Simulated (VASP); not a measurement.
# MnCuO2 (C2/m) in VASP: electric field gradients with LDA+U

Aim: the electric field gradients of MnCuO2 with LDA+U.

Everything below comes from runs of VASP 6.6.1. Logs are shortened: lines on timing, memory, paths and dates and some standing lists are left out, and cuts for length are marked.

## (1) The cell of the first run

The structure is monoclinic, space group C2/m (No. 12). The conventional cell has a = 5.575 Å, b = 2.893 Å, c = 5.875 Å, α = 90.00°, β = 103.97°, γ = 90.00°. Within 2.6 Å of Mn (site symmetry 2/m) lie 6 O at 1.94 to 2.24 Å. Within 2.4 Å of Cu (site symmetry 2/m) lie 2 O at 1.83 Å. Within 2.4 Å of O (site symmetry m) lie 1 Cu at 1.83 Å and 3 Mn at 1.94 to 2.24 Å.

## (2) Electric field gradients, LDA+U, collinear spin, ferromagnetic start

INCAR

```
SYSTEM = MnCuO2
PREC     = Accurate       ! precision mode
ENCUT    = 520            ! plane-wave cutoff, eV
EDIFF    = 1E-8           ! SCF threshold, eV
ISMEAR   = -1             ! smearing method
SIGMA    = 0.02           ! smearing width, eV
LREAL    = .FALSE.        ! projectors in reciprocal space
LASPH    = .TRUE.         ! aspherical terms in the spheres
NELM     = 200            ! most SCF steps
ALGO     = Normal         ! electronic algorithm
ISIF     = 2              ! what is computed and relaxed
LWAVE    = .FALSE.        ! write WAVECAR
LCHARG   = .FALSE.        ! write CHGCAR
ISPIN    = 2              ! spin polarisation
MAGMOM   = 5 1 0 0        ! initial moments
LORBIT   = 11             ! projections on sites
LMAXMIX  = 4              ! l up to which the mixer works
LDAU     = .TRUE.         ! DFT+U
LDAUTYPE = 2            
LDAUL    = 2 2 -1         ! shell
LDAUU    = 3.9 4 0        ! U, eV
LDAUJ    = 0 0 0        
LDAUPRINT= 1            
GGA      = CA             ! functional
LEFG     = .TRUE.       
NBANDS   = 30             ! bands
GGA_COMPAT= .FALSE.
```

KPOINTS

```
Automatic mesh
0
G
  9 9 4
  0 0 0
```

POSCAR

```
MnCuO2
1.0
    2.7876207775     -1.4463831600      0.0000000000
    2.7876207775      1.4463831600      0.0000000000
   -1.4182248592      0.0000000000      5.7007968161
Mn Cu O
1 1 2
Direct
    0.0000000000      0.0000000000      0.0000000000
    0.5000000000      0.5000000000      0.5000000000
    0.5969391973      0.5969391973      0.8214821618
    0.4030608027      0.4030608027      0.1785178382
```

Potentials or basis: VASP PAW LDA potentials, release 64 (Mn_pv, Cu, O).

Run with:

```bash
> cat potpaw_LDA.64/Mn_pv/POTCAR potpaw_LDA.64/Cu/POTCAR potpaw_LDA.64/O/POTCAR > POTCAR
> mpirun -np 1 vasp_std > vasp.out
```

OUTCAR:

```text
SYSTEM = MnCuO2
   PREC = Accurate
   ENCUT = 520
   EDIFF = 1E-8
   ISMEAR = -1
   LREAL = .FALSE.
   LASPH = .TRUE.
   NELM = 200
   ISIF = 2
   ISPIN = 2
   LORBIT = 11
   GGA = CA

 ion  position               nearest neighbor table
   1  0.000  0.000  0.000-   3 1.94   3 1.94   4 1.94   4 1.94   3 2.24   4 2.24
   2  0.500  0.500  0.500-   3 1.83   4 1.83
   3  0.597  0.597  0.821-   2 1.83   1 1.94   1 1.94   1 2.24
   4  0.403  0.403  0.179-   2 1.83   1 1.94   1 1.94   1 2.24

  LATTYP: Found a base centered monoclinic cell.
 ALAT       =     5.5752415550
 B/A-ratio  =     0.5188593699
 C/A-ratio  =     1.0536869420
 COS(beta)  =    -0.2414180885

  Lattice vectors:

 A1 = (   2.7876207775,  -1.4463831600,   0.0000000000)
 A2 = (   2.7876207775,   1.4463831600,   0.0000000000)
 A3 = (  -1.4182248592,   0.0000000000,   5.7007968161)

Analysis of symmetry for initial positions (statically):
=====================================================================
 Subroutine PRICEL returns:
 Original cell was already a primitive cell.

 Routine SETGRP: Setting up the symmetry group for a
 base centered monoclinic supercell.

 Subroutine GETGRP returns: Found  4 space group operations
 (whereof  4 operations were pure point group operations)
 out of a pool of  4 trial point group operations.

The static configuration has the point symmetry C_2h.

Analysis of symmetry for dynamics (positions and initial velocities):
=====================================================================
 Subroutine PRICEL returns:
 Original cell was already a primitive cell.

 Routine SETGRP: Setting up the symmetry group for a
 base centered monoclinic supercell.

 Subroutine GETGRP returns: Found  4 space group operations
 (whereof  4 operations were pure point group operations)
 out of a pool of  4 trial point group operations.

The dynamic configuration has the point symmetry C_2h.

Analysis of structural, dynamic, and magnetic symmetry:
=====================================================================
 Subroutine PRICEL returns:
 Original cell was already a primitive cell.

 Routine SETGRP: Setting up the symmetry group for a
 base centered monoclinic supercell.

 Subroutine GETGRP returns: Found  4 space group operations
 (whereof  4 operations were pure point group operations)
 out of a pool of  4 trial point group operations.

The overall configuration has the point symmetry C_2h.

 Subroutine INISYM returns: Found  4 space group operations
 (whereof  4 operations are pure point group operations),
 and found     1 'primitive' translations

----------------------------------------------------------------------------------------

                                     Primitive cell

  volume of cell :      45.9709

  direct lattice vectors                    reciprocal lattice vectors
     2.787620777 -1.446383160  0.000000000     0.179364426 -0.345689865  0.044621672
     2.787620777  1.446383160  0.000000000     0.179364426  0.345689865  0.044621672
    -1.418224859  0.000000000  5.700796816     0.000000000  0.000000000  0.175414075

  length of vectors
     3.140518085  3.140518085  5.874559225     0.392000222  0.392000222  0.175414075

  position of ions in fractional coordinates (direct lattice)
[... 173 lines left out ...]
  0.0000  0.0000  0.8630 -0.0075 -0.0012
  0.0000  0.0000 -0.0075  0.9650  0.0008
  0.0000  0.0000 -0.0012  0.0008  0.9494

 occupancies and eigenvectors

  o =  0.8625  v =  0.0000  0.0000  0.0000  0.0000  0.0000  0.0000  0.0000  0.9972  0.0732  0.0126      0.0000  0.0000  0.0000  0.0000  0.0000  0.0000  0.0000  0.0000  0.0000  0.0000
  o =  0.8659  v =  0.0000  0.0000  0.9983  0.0510  0.0275  0.0000  0.0000  0.0000  0.0000  0.0000      0.0000  0.0000  0.0000  0.0000  0.0000  0.0000  0.0000  0.0000  0.0000  0.0000
  o =  0.9487  v = -0.8981 -0.4397  0.0000  0.0000  0.0000  0.0000  0.0000  0.0000  0.0000  0.0000      0.0000  0.0000  0.0000  0.0000  0.0000  0.0000  0.0000  0.0000  0.0000  0.0000
  o =  0.9488  v =  0.0000  0.0000  0.0250  0.0493 -0.9985  0.0000  0.0000  0.0000  0.0000  0.0000      0.0000  0.0000  0.0000  0.0000  0.0000  0.0000  0.0000  0.0000  0.0000  0.0000
  o =  0.9493  v =  0.0000  0.0000  0.0000  0.0000  0.0000  0.0000  0.0000  0.0086  0.0550 -0.9984      0.0000  0.0000  0.0000  0.0000  0.0000  0.0000  0.0000  0.0000  0.0000  0.0000
  o =  0.9499  v =  0.0000  0.0000  0.0000  0.0000  0.0000 -0.9992  0.0402  0.0000  0.0000  0.0000      0.0000  0.0000  0.0000  0.0000  0.0000  0.0000  0.0000  0.0000  0.0000  0.0000
  o =  0.9535  v = -0.4397  0.8981  0.0000  0.0000  0.0000  0.0000  0.0000  0.0000  0.0000  0.0000      0.0000  0.0000  0.0000  0.0000  0.0000  0.0000  0.0000  0.0000  0.0000  0.0000
  o =  0.9622  v =  0.0000  0.0000 -0.0523  0.9975  0.0479  0.0000  0.0000  0.0000  0.0000  0.0000      0.0000  0.0000  0.0000  0.0000  0.0000  0.0000  0.0000  0.0000  0.0000  0.0000
  o =  0.9651  v =  0.0000  0.0000  0.0000  0.0000  0.0000  0.0402  0.9992  0.0000  0.0000  0.0000      0.0000  0.0000  0.0000  0.0000  0.0000  0.0000  0.0000  0.0000  0.0000  0.0000
  o =  0.9656  v =  0.0000  0.0000  0.0000  0.0000  0.0000  0.0000  0.0000 -0.0738  0.9958  0.0542      0.0000  0.0000  0.0000  0.0000  0.0000  0.0000  0.0000  0.0000  0.0000  0.0000

 number of electron      35.9999996 magnetization       3.9999801

 Free energy of the ion-electron system (eV)
  ---------------------------------------------------
  ext. energy  EPLUGINS =         0.00000000
  ---------------------------------------------------
  free energy    TOTEN  =       -27.41334738 eV

  energy without entropy =      -27.41334728  energy(sigma->0) =      -27.41334733

 E-fermi :   5.0525     XC(G=0): -11.7537

 val. band max:        4.8610146622   @ k =   0.0000   0.0000   0.0000
 cond. band min:       5.2728373993   @ k =  -0.2222   0.1111   0.5000
 fundamental gap:      0.4118227371
 Fermi energy:         5.0524957310

 spin component 1

 k-point     1 :       0.0000    0.0000    0.0000
  band No.  band energies     occupation
      1     -45.5807      1.00000
      2     -45.5383      1.00000
      3     -45.1842      1.00000
      4     -14.8446      1.00000
      5     -13.2955      1.00000
      6      -3.6212      1.00000
[... 1577 lines left out ...]
     29      20.4228      0.00000
     30      22.9543      0.00000

 [... further k-points ...]

------------------------ aborting loop because EDIFF is reached ----------------------------------------

  FORCE on cell =-STRESS in cart. coord.  units (eV):
  Direction    XX          YY          ZZ          XY          YZ          ZX
  --------------------------------------------------------------------------------------
  -------------------------------------------------------------------------------------
  Total       -1.1222502     -1.0594917     -3.0046719      0.0000000      0.0000000     -0.0000611
  in kB      -39.1126879    -36.9254293   -104.7188900      0.0000000      0.0000000     -0.0021299
  external PRESSURE =     -60.2523357 kB  Pullay stress =       0.0000000 kB

 VOLUME and BASIS-vectors are now :
 -----------------------------------------------------------------------------
  energy-cutoff  :      520.00
  volume of cell :       45.97
      direct lattice vectors                 reciprocal lattice vectors
     2.787620777 -1.446383160  0.000000000     0.179364426 -0.345689865  0.044621672
     2.787620777  1.446383160  0.000000000     0.179364426  0.345689865  0.044621672
    -1.418224859  0.000000000  5.700796816     0.000000000  0.000000000  0.175414075

 POSITION                                       TOTAL-FORCE (eV/Angst)
 -----------------------------------------------------------------------------------
      0.00000      0.00000      0.00000         0.000000      0.000000      0.000000
      2.07851      0.00000      2.85040         0.000000      0.000000      0.000000
      2.16303      0.00000      4.68310        -0.058628      0.000000     -0.401454
      1.99398      0.00000      1.01769         0.058628      0.000000      0.401454
 -----------------------------------------------------------------------------------
    total drift:                                0.000000     -0.000000      0.000000

  FREE ENERGIE OF THE ION-ELECTRON SYSTEM (eV)
  ---------------------------------------------------
  free  energy   TOTEN  =       -27.4133473817 eV

  energy  without entropy=      -27.4133472839  energy(sigma->0) =      -27.41334733

 Electric field gradients (V/A^2)
---------------------------------------------------------------------
 ion       V_xx      V_yy      V_zz      V_xy      V_xz      V_yz
---------------------------------------------------------------------
   1      -9.710   -15.219    24.929    -0.000    -2.699     0.000
   2      38.748    50.318   -89.066    -0.000    -3.080     0.000
   3     -27.626     1.365    26.261     0.000   -16.233    -0.000
   4     -27.626     1.365    26.261    -0.000   -16.233     0.000
---------------------------------------------------------------------

 Electric field gradients after diagonalization (V/A^2)
 (convention: |V_zz| > |V_xx| > |V_yy|)
----------------------------------------------------------------------
 ion       V_xx      V_yy      V_zz     asymmetry (V_yy - V_xx)/ V_zz
----------------------------------------------------------------------
   1     -15.219    -9.919    25.138       0.211
   2      50.318    38.822   -89.140       0.129
   3      30.773     1.365   -32.138       0.915
   4      30.773     1.365   -32.138       0.915
----------------------------------------------------------------------

           NMR quadrupolar parameters

 Cq : quadrupolar parameter    Cq=e*Q*V_zz/h
 eta: asymmetry parameters     (V_yy - V_xx)/ V_zz
 Q  : nuclear electric quadrupole moment in mb (millibarn)
----------------------------------------------------------------------
 ion       Cq(MHz)       eta       Q (mb)
----------------------------------------------------------------------
   1       0.061       0.211       1.000
   2      -0.216       0.129       1.000
   3      -0.078       0.915       1.000
   4      -0.078       0.915       1.000
----------------------------------------------------------------------

 total charge

# of ion       s       p       d       tot
------------------------------------------
    1        0.302   6.341   4.873  11.516
    2        0.417   0.311   9.349  10.077
    3        1.545   3.463   0.000   5.009
    4        1.545   3.463   0.000   5.009
--------------------------------------------------
tot          3.810  13.579  14.221  31.610

 magnetization (x)

# of ion       s       p       d       tot
------------------------------------------
    1        0.033   0.026   3.774   3.834
    2        0.013   0.008  -0.013   0.007
    3        0.006   0.003   0.000   0.009
    4        0.006   0.003   0.000   0.009
--------------------------------------------------
tot          0.058   0.039   3.761   3.859
```

Wall time 6.2 min (1 thread of Intel Xeon 8259CL, shared host); peak memory 0.31 GiB.

What came out:

```
Free energy                                           : -27.4133 eV
Pressure                                              : -6.0 GPa
Largest force                                         : 0.406 eV/Å
Band gap on the k mesh                                : 0.41 eV (least direct gap 1.23 eV)
Net moment                                            : 4.00 μB per cell
Site moments                                          : Mn +3.83; Cu +0.01; O +0.01 μB
Largest electric field gradient by atom               : Mn +25.1; Cu -89.1; O -32.1 V/Å²
Valence electrons inside the program's atomic spheres : Mn 11.52; Cu 10.08; O 5.01
```

Forces in eV/Å, atoms in the order of the input:
```
Mn   0.000  0.000  0.000
Cu   0.000  0.000  0.000
O   -0.059  0.000 -0.401
O    0.059  0.000  0.401
```

Levels at points of the mesh, in eV from the valence-band top:
Spin up:
| k point | band 17 | band 18 | band 19 | band 20 | band 21 | band 22 | band 23 | band 24 |
| --- | --- | --- | --- | --- | --- | --- | --- | --- |
| (0.00, 0.00, 0.00) | -2.70 | -2.63 | -2.62 | 0.00 | 1.72 | 1.95 | 6.08 | 7.80 |
| (0.00, 0.00, 0.50) | -2.72 | -1.48 | -1.41 | -0.47 | 1.45 | 3.36 | 4.70 | 7.81 |
Spin down:
```tsv
k point	band 13	band 14	band 15	band 16	band 17	band 18	band 19	band 20
(0.00, 0.00, 0.00)	-2.65	-2.48	-2.42	-2.35	1.39	2.39	2.40	2.91
(0.00, 0.00, 0.50)	-3.02	-2.72	-1.49	-1.34	2.05	2.40	2.63	3.41
```

Electric field gradients, principal values (V/Å²):
| atom | least | middle | greatest (by size) |
| --- | --- | --- | --- |
| 1 Mn | -9.919 | -15.219 | 25.138 |
| 2 Cu | 38.822 | 50.318 | -89.140 |
| 3 O | 1.365 | 30.773 | -32.138 |
| 4 O | 1.365 | 30.773 | -32.138 |

Eigenvalues of the final occupation matrices:
```csv
site,spin,trace,eigenvalues
site 1 d,1,4.34,0.50 0.95 0.95 0.96 0.98
site 1 d,2,0.56,0.04 0.05 0.07 0.14 0.27
site 2 d,1,4.68,0.87 0.95 0.95 0.95 0.96
site 2 d,2,4.69,0.86 0.95 0.95 0.97 0.97
```

Caveat: the stress differs along the axes, from -10 to -4 GPa; semilocal functionals underestimate gaps, and a narrow one can read as zero; without QUAD_EFG the Cq values of the log hold for a quadrupole moment of 1 mb, not for the nuclei.
